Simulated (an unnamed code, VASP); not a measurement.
**GaN: VASP beside the unnamed code**

File POSCAR:

```
GaN
1.0
   -2.2489367689     -2.2489367689      0.0000000000
    2.2489367689     -2.2489367689      0.0000000000
    0.0000000000      0.0000000000      8.6957470756
Ga N
4 4
Direct
    0.5000000000      0.5000000000      0.1939686794
    0.0000000000      0.0000000000      0.4525935853
    0.5000000000      0.5000000000      0.7112184911
    0.0000000000      0.0000000000      0.9698433970
    0.5000000000      0.0000000000      0.3232811323
    0.0000000000      0.5000000000      0.5819060382
    0.5000000000      0.0000000000      0.8405309441
    0.0000000000      0.5000000000      0.0646562265
```

Contents of INCAR.step1:

```
SYSTEM = GaN
ALGO = Normal
EDIFF = 1E-4
ENCUT = 520
GGA = PE
ISMEAR = 0
LASPH = .TRUE.
LCHARG = .FALSE.
LREAL = .FALSE.
LWAVE = .TRUE.
NBANDS = 46
NELM = 100
PREC = Accurate
SIGMA = 0.05
```

INCAR.step2

```
SYSTEM = GaN
ALGO = Normal
EDIFF = 1E-7
ENCUT = 520
ISIF = 2
ISMEAR = 0
ISTART = 1
LASPH = .TRUE.
LCHARG = .TRUE.
LELF = .TRUE.
LMIXTAU = .TRUE.
LREAL = .FALSE.
LVHAR = .TRUE.
LWAVE = .FALSE.
METAGGA = R2SCAN
NBANDS = 46
NELM = 100
PREC = Accurate
SIGMA = 0.05
```

File KPOINTS:

```
k-points
0
G
  8 8 3
  0 0 0
```

Input for the unnamed code:

```yaml
crystal:
  lattice:
    - [-2.2489367689, -2.2489367689, 0.0]
    - [2.2489367689, -2.2489367689, 0.0]
    - [0.0, 0.0, 8.6957470756]
  atoms:
    - { symbol: Ga, position: [0.5, 0.5, 0.1939686794] }
    - { symbol: Ga, position: [0.0, 0.0, 0.4525935853] }
    - { symbol: Ga, position: [0.5, 0.5, 0.7112184911] }
    - { symbol: Ga, position: [0.0, 0.0, 0.969843397] }
    - { symbol: "N", position: [0.5, 0.0, 0.3232811323] }
    - { symbol: "N", position: [0.0, 0.5, 0.5819060382] }
    - { symbol: "N", position: [0.5, 0.0, 0.8405309441] }
    - { symbol: "N", position: [0.0, 0.5, 0.0646562265] }
basis:
  ecutwfc: 500
kpoints:
  mp_grid: { grid: [8, 8, 3] }
hamiltonian:
  xc: r2scan
scf:
  occupations: { method: gaussian, width: 0.05 }
output:
  forces: true
  stress: true
  eigenvalues: true
```

Alike in both runs: task single point; functional r2SCAN; k mesh 8 × 8 × 3; occupations gaussian, width 0.05 eV; no spin polarisation.

|  | VASP | unnamed code |
| --- | --- | --- |
| version | VASP 6.6.1 | unnamed code |
| potentials or method | VASP PAW PBE potentials, release 64 (Ga_d, N) | scalar-relativistic, plane waves, PAW |
| plane-wave cutoff (eV) | 520 | 500 |
| valence electrons in the cell | 72 | 72 |

The unnamed code gave:

```
gap on the k mesh at the Fermi level (eV)                     : 2.18
least direct gap on the mesh (eV)                             : 2.18
pressure (GPa)                                                : 8.5
traceless stress, the component that is largest in VASP (GPa) : -4.48
rms of the force components (eV/Å)                            : 1.130
```

Estimate VASP's values.

gap on the k mesh at the Fermi level (eV): 2.16; least direct gap on the mesh (eV): 2.16; pressure (GPa): 9.7; traceless stress, the component that is largest in VASP (GPa): -4.61; rms of the force components (eV/Å): 1.141.

VASP's potentials were made for PBE, not for r2SCAN. Atom by atom the forces differ by 0.012 eV/Å (rms over components). With one functional, cell and mesh, what is left measures potentials, basis and numerics.

Cost of the runs:

|  | VASP | unnamed code |
| --- | --- | --- |
| wall time | not given | 36 s |
| run on | 1 core | 2 threads |
| processor | Intel Xeon 6975P-C (Granite Rapids) | Intel Xeon at 2.5 GHz (Skylake/Cascade Lake) |
| launch command | `mpirun -np 1 vasp_std > vasp.out` | `dft run input.yaml --threads 2 --pin off --max-ram 5120MiB --backend cpu --events-out ev --progress --plain --runs-dir out` |

Each run was timed once on a host shared with other jobs, which can slow it. A run may also have computed things that aren't shown. The unnamed code was a development build. These times show the scale of the cost.
